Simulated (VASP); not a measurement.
A run of VASP 6.6.1:

File INCAR:

```
ALGO     = Normal         # electronic algorithm
DIPOL    = 0.5 0.5 0.374
EDIFF    = 1E-6           # SCF threshold, eV
ENCUT    = 400            # plane-wave cutoff, eV
GGA      = PE             # functional
GGA_COMPAT= F            
IDIPOL   = 3            
ISIF     = 2              # what is computed and relaxed
ISMEAR   = 0              # smearing method
IVDW     = 12             # dispersion correction
LASPH    = T              # aspherical terms in the spheres
LCHARG   = F              # write CHGCAR
LDIPOL   = T            
LREAL    = F              # projectors in reciprocal space
LWAVE    = F              # write WAVECAR
NBANDS   = 16             # bands
NELM     = 120            # most SCF steps
NELMDL   = -8           
PREC     = Accurate       # precision mode
SIGMA    = 0.05           # smearing width, eV
```

KPOINTS

```
k-points
0
Gamma
  9 9 1
```

Contents of POSCAR:

```
AlAs
1.0
    4.0381638297      0.0000000000      0.0000000000
   -2.0190819148      3.4971524611      0.0000000000
    0.0000000000      0.0000000000     18.4172773816
Al As
2 2
Direct
    0.3333333333      0.6666666667      0.2692384215
    0.1111111111      1.2222222222      0.5042698326
    0.6666666667      0.3333333333      0.2443357890
    0.4444444444      0.8888888889      0.4793672000
```

Potentials or basis: VASP PAW PBE potentials, release 64 (Al, As).

Run with:

```bash
$ cat potpaw_PBE.64/Al/POTCAR potpaw_PBE.64/As/POTCAR > POTCAR
$ mpirun -np 1 vasp_std > vasp.out
```

Hardware: 1 thread of Intel Xeon 8481C, on a shared host.

How long does it take, and how much memory?

Run time: 2.4 min on 1 thread of Intel Xeon 8481C, on a shared host, peak memory 0.32 GiB. Counts: scf iterations 25, k points 25.
